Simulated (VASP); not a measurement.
# O (Pm-3m) in VASP: relaxation of cell and atoms with PBEsol

Aim: the relaxation of cell and atoms of O with PBEsol.

Everything below comes from runs of VASP 6.6.1. Logs are shortened: lines on timing, memory, paths and dates and some standing lists are left out, and cuts for length are marked.

## 1. The cell of the first run

Symmetry: Pm-3m, No. 221, cubic system. The conventional cell has a = 2.282 Å, b = 2.282 Å, c = 2.282 Å, α = 90.00°, β = 90.00°, γ = 90.00°. Within 3.0 Å of O (site symmetry m-3m) lie 6 O at 2.28 Å.

## 2. Relaxation of cell and atoms, PBEsol

Contents of INCAR:

```
SYSTEM = O
  PREC = Accurate
  ENCUT = 600
  EDIFF = 1E-7
  ISMEAR = -1
  SIGMA = 0.05
  LREAL = .False.
  LASPH = .True.
  NELM = 120
  ALGO = Normal
  ISIF = 3
  LWAVE = .False.
  LCHARG = .False.
  GGA = PS
  IBRION = 2
  NSW = 60
  EDIFFG = -0.005
  GGA_COMPAT = .False.
  NELMIN = 4
```

Contents of KPOINTS:

```
regular mesh
0
Gamma
  16 16 16
  0 0 0
```

Contents of POSCAR:

```
O
1.0
    2.2817714765      0.0000000000      0.0000000000
    0.0000000000      2.2817714765      0.0000000000
    0.0000000000      0.0000000000      2.2817714765
O
1
Direct
    0.0000000000      0.0000000000      0.0000000000
```

Potentials or basis: VASP PAW PBE potentials, release 64 (O).

Started as:

```sh
$ cat potpaw_PBE.64/O/POTCAR > POTCAR
$ mpirun -np 1 vasp_std > vasp.out
```

OUTCAR:

```text
SYSTEM = O
   PREC = Accurate
   ENCUT = 600
   EDIFF = 1E-7
   ISMEAR = -1
   LREAL = .False.
   LASPH = .True.
   NELM = 120
   ISIF = 3
   GGA = PS
   IBRION = 2
   NSW = 60
   EDIFFG = -0.005
   NELMIN = 4

 ion  position               nearest neighbor table
   1  0.000  0.000  0.000-

  LATTYP: Found a simple cubic cell.
 ALAT       =     2.2817714765

  Lattice vectors:

 A1 = (   2.2817714765,   0.0000000000,   0.0000000000)
 A2 = (   0.0000000000,   2.2817714765,   0.0000000000)
 A3 = (   0.0000000000,   0.0000000000,   2.2817714765)

Analysis of symmetry for initial positions (statically):
=====================================================================
 Subroutine PRICEL returns:
 Original cell was already a primitive cell.

 Routine SETGRP: Setting up the symmetry group for a
 simple cubic supercell.

 Subroutine GETGRP returns: Found 48 space group operations
 (whereof 48 operations were pure point group operations)
 out of a pool of 48 trial point group operations.

The static configuration has the point symmetry O_h .

Analysis of symmetry for dynamics (positions and initial velocities):
=====================================================================
 Subroutine PRICEL returns:
 Original cell was already a primitive cell.

 Routine SETGRP: Setting up the symmetry group for a
 simple cubic supercell.

 Subroutine GETGRP returns: Found 48 space group operations
 (whereof 48 operations were pure point group operations)
 out of a pool of 48 trial point group operations.

The dynamic configuration has the point symmetry O_h .

 Subroutine INISYM returns: Found 48 space group operations
 (whereof 48 operations are pure point group operations),
 and found     1 'primitive' translations

----------------------------------------------------------------------------------------

                                     Primitive cell

  volume of cell :      11.8800

  direct lattice vectors                    reciprocal lattice vectors
     2.281771476  0.000000000  0.000000000     0.438255982  0.000000000  0.000000000
     0.000000000  2.281771476  0.000000000     0.000000000  0.438255982  0.000000000
     0.000000000  0.000000000  2.281771476     0.000000000  0.000000000  0.438255982

  length of vectors
     2.281771476  2.281771476  2.281771476     0.438255982  0.438255982  0.438255982

  position of ions in fractional coordinates (direct lattice)
     0.000000000  0.000000000  0.000000000

  ion indices of the primitive-cell ions
   primitive index   ion index
                 1           1

----------------------------------------------------------------------------------------

 KPOINTS: regular mesh

Automatic generation of k-mesh.
 Grid dimensions read from file:
 generate k-points for:   16   16   16

 Generating k-lattice:

  Cartesian coordinates                     Fractional coordinates (reciprocal lattice)
     0.027390999  0.000000000  0.000000000     0.062500000  0.000000000  0.000000000
     0.000000000  0.027390999  0.000000000     0.000000000  0.062500000  0.000000000
     0.000000000  0.000000000  0.027390999     0.000000000  0.000000000  0.062500000

  Length of vectors
     0.027390999  0.027390999  0.027390999

  Shift w.r.t. Gamma in fractional coordinates (k-lattice)
     0.000000000  0.000000000  0.000000000

 Subroutine IBZKPT returns following result:
 ===========================================

 Found    165 irreducible k-points:

 Following reciprocal coordinates:
            Coordinates               Weight
  0.000000  0.000000  0.000000      1.000000
  0.062500  0.000000  0.000000      6.000000
  0.125000  0.000000  0.000000      6.000000
  0.187500  0.000000  0.000000      6.000000
  0.250000  0.000000  0.000000      6.000000
  0.312500  0.000000  0.000000      6.000000
[... 16 lines left out ...]
  0.437500  0.125000  0.000000     24.000000
  0.500000  0.125000  0.000000     12.000000
 [... further k-points ...]
   k-points           NKPTS =    165   k-points in BZ     NKDIM =    165   number of bands    NBANDS=      7
   number of dos      NEDOS =    301   number of ions     NIONS =      1
   total plane-waves  NPLWV =   5832
   dimension x,y,z NGX =    18 NGY =   18 NGZ =   18
   dimension x,y,z NGXF=    36 NGYF=   36 NGZF=   36
   ions per type =               1
   NGX,Y,Z   is equivalent  to a cutoff of  13.11, 13.11, 13.11 a.u.
   NGXF,Y,Z  is equivalent  to a cutoff of  26.23, 26.23, 26.23 a.u.
 SYSTEM =  O
   PREC   = accura    normal or accurate (medium, high low for compatibility)
   ISTART =      0    job   : 0-new  1-cont  2-samecut
   ICHARG =      2    charge: 1-file 2-atom 10-const
   ISPIN  =      1    spin polarized calculation?
   LNONCOLLINEAR =      F non collinear calculations
   LSORBIT =      F    spin-orbit coupling
   LASPH  =      T    aspherical Exc in radial PAW
   ENCUT  =  600.0 eV  44.10 Ry    6.64 a.u.   4.56  4.56  4.56*2*pi/ulx,y,z
   NELM   =    120;   NELMIN=  4; NELMDL= -5     # of ELM steps
   EDIFF  = 0.1E-06   stopping-criterion for ELM
   LREAL  =      F    real-space projection
   EDIFFG = -.5E-02   stopping-criterion for IOM
   NSW    =     60    number of steps for IOM
   IBRION =      2    ionic relax: 0-MD 1-quasi-New 2-CG
   NFREE  =      1    steps in history (QN), initial steepest desc. (CG)
   ISIF   =      3    stress and relaxation
   ISYM   =      2    0-nonsym 1-usesym 2-fastsym
   POTIM  = 0.5000    time-step for ionic-motion
   TEBEG  =    0.0;   TEEND  =   0.0 temperature during run
   PSTRESS=    0.0 pullay stress
   NELECT =       6.0000    total number of electrons
   NUPDOWN=      -1.0000    fix difference up-down
   EMIN   =  10.00;   EMAX   =-10.00  energy-range for DOS
   EFERMI =   0.00;   METHOD = LEGACY
   ISMEAR =    -1;   SIGMA  =   0.05  broadening in eV -4-tet -1-fermi 0-gaus
   EFERMI_NEDOS =   21; number of points for ismear=-14 and -15
   IALGO  =     38    algorithm
   IMIX   =      4    mixing-type and parameters
     AMIX     =   0.40;   BMIX     =  1.00
     AMIX_MAG =   1.60;   BMIX_MAG =  1.00
  volume/ion in A,a.u.               =      11.88        80.17
  Fermi-wavevector in a.u.,A,eV,Ry     =   1.303726  2.463686 23.125854  1.699702
  Thomas-Fermi vector in A             =   2.434709
   LORBIT       =      0    0 simple, 1 ext, 2 COOP (PROOUT), +10 PAW based schemes
   GGA     = PS    functional components
   LHFCALC =     F    Hartree Fock is set to
   AEXX    =    0.0000 exact exchange contribution
   IVDW    =     0    specifies the selected vdW correction
   LEPSILON=     F    determine dielectric tensor
   LRPA    =     F    only Hartree local field effects (RPA)
 conjugate gradient relaxation of ions
 non-spin polarized calculation
  energy-cutoff  :      600.00
  volume of cell :       11.88
 maximum number of plane-waves:       432
   NGX =  9   NGY =  9   NGZ =  9

--------------------------------------- Ionic step        1  -------------------------------------------

 number of electron       6.0000005 magnetization

 Free energy of the ion-electron system (eV)
  ---------------------------------------------------
  ext. energy  EPLUGINS =         0.00000000
  ---------------------------------------------------
  free energy    TOTEN  =        -2.84169671 eV

  energy without entropy =       -2.83437577  energy(sigma->0) =       -2.83803624

 E-fermi :  -1.8955     XC(G=0): -10.0498

 val. band max:       -1.9011820330   @ k =   0.3750   0.2500   0.1875
 cond. band min:      -1.8926032015   @ k =   0.3125   0.3125   0.1875
 fundamental gap:      0.0085788315
 Fermi energy:        -1.8954997458

 k-point     1 :       0.0000    0.0000    0.0000
  band No.  band energies     occupation
      1     -20.3496      2.00000
      2      -1.2073      0.00000
      3      -1.2073      0.00000
      4      -1.2073      0.00000
      5       9.9825      0.00000
      6      22.3149      0.00000
      7      22.3149      0.00000
[... 221 lines left out ...]
 k-point    24 :       0.5000    0.1250    0.0000
  band No.  band energies     occupation
      1     -18.5106      2.00000
      2      -6.4002      2.00000
      3      -1.3788      0.00007
      4      -0.6163      0.00000
      5      14.8939      0.00000
      6      18.3327      0.00000
      7      27.1035      0.00000

 [... further k-points ...]

------------------------ aborting loop because EDIFF is reached ----------------------------------------

  FORCE on cell =-STRESS in cart. coord.  units (eV):
  Direction    XX          YY          ZZ          XY          YZ          ZX
  --------------------------------------------------------------------------------------
  -------------------------------------------------------------------------------------
  Total       -2.3389396     -2.3389396     -2.3389396     -0.0000000      0.0000000     -0.0000000
  in kB     -315.4373718   -315.4373718   -315.4373718     -0.0000000      0.0000000     -0.0000000
  external PRESSURE =    -315.4373718 kB  Pullay stress =       0.0000000 kB
[... 160 lines left out ...]
  energy  without entropy=       -3.5059043650  energy(sigma->0) =       -3.50806124

--------------------------------------- Ionic step        6  -------------------------------------------

 number of electron       6.0000002 magnetization

 Free energy of the ion-electron system (eV)
  ---------------------------------------------------
  ext. energy  EPLUGINS =         0.00000000
  ---------------------------------------------------
  free energy    TOTEN  =        -3.51021960 eV

  energy without entropy =       -3.50591159  energy(sigma->0) =       -3.50806559

 E-fermi :   3.2120     XC(G=0): -12.5153

 val. band max:        3.1747393732   @ k =   0.1875   0.1250   0.0000
 cond. band min:       3.2167183381   @ k =   0.5000   0.1875   0.1875
 fundamental gap:      0.0419789649
 Fermi energy:         3.2119624015

 k-point     1 :       0.0000    0.0000    0.0000
  band No.  band energies     occupation
      1     -19.5656      2.00000
      2       4.3816      0.00000
      3       4.3816      0.00000
      4       4.3816      0.00000
      5      19.5226      0.00000
      6      30.4141      0.00000
      7      30.4141      0.00000
[... 221 lines left out ...]
 k-point    24 :       0.5000    0.1250    0.0000
  band No.  band energies     occupation
      1     -15.4452      2.00000
      2      -5.2489      2.00000
      3       4.2089      0.00000
      4       5.5762      0.00000
      5      23.5003      0.00000
      6      30.0197      0.00000
      7      37.5491      0.00000

 [... further k-points ...]

------------------------ aborting loop because EDIFF is reached ----------------------------------------

  FORCE on cell =-STRESS in cart. coord.  units (eV):
  Direction    XX          YY          ZZ          XY          YZ          ZX
  --------------------------------------------------------------------------------------
  -------------------------------------------------------------------------------------
  Total       -0.0000450     -0.0000450     -0.0000450      0.0000000     -0.0000000      0.0000000
  in kB       -0.0095629     -0.0095629     -0.0095629      0.0000000     -0.0000000      0.0000000
  external PRESSURE =      -0.0095629 kB  Pullay stress =       0.0000000 kB
[... 16 lines left out ...]
  FREE ENERGIE OF THE ION-ELECTRON SYSTEM (eV)
  ---------------------------------------------------
  free  energy   TOTEN  =        -3.5102195984 eV

  energy  without entropy=       -3.5059115889  energy(sigma->0) =       -3.50806559

 reached required accuracy - stopping structural energy minimisation
```

It took 36 s on 1 thread of Intel Xeon 8481C, shared host; peak memory 0.13 GiB.

What came out:

```
Free energy                           : -3.5102 eV
Relaxed volume                        : 7.54 Å³/atom
Relaxed cell                          : a = 1.961 Å, b = 1.961 Å, c = 1.961 Å, α = 90.00°, β = 90.00°, γ = 90.00°
Space group after relaxing (to 0.1 Å) : Pm-3m (No. 221)
Energy gained by relaxing             : 668.5 meV/atom
Ionic steps                           : 6
Pressure after relaxing               : 0.0 GPa
Band gap on the k mesh                : zero (bands 3 and 4 overlap by 6.03 eV)
```

The path:
| step | energy change (eV) | largest force (eV/Å) | pressure (GPa) | volume (Å³) |
| --- | --- | --- | --- | --- |
| 1 | 0.0000 | 0.0000 | -31.54 | 11.88 |
| 2 | -0.6286 | 0.0000 | -15.60 | 8.30 |
| 3 | -0.6682 | 0.0000 | -1.70 | 7.61 |
| 4 | -0.6685 | 0.0000 | 0.25 | 7.53 |
| 5 | -0.6685 | 0.0000 | -0.11 | 7.55 |
| 6 | -0.6685 | 0.0000 | 0.00 | 7.54 |

Final structure:
```xyz
1
Lattice="1.9612 0.0000 0.0000 0.0000 1.9612 0.0000 0.0000 0.0000 1.9612" Properties=species:S:1:pos:R:3 pbc="T T T"
O     0.0000    0.0000    0.0000
```

Caveat: the volume moved by over 15 % at a fixed basis, so the end points are rough; the PAW data sets were made with another functional, which shifts forces and pressure a little.

The gap in the log of VASP goes by the Fermi energy; the results here count the filled bands.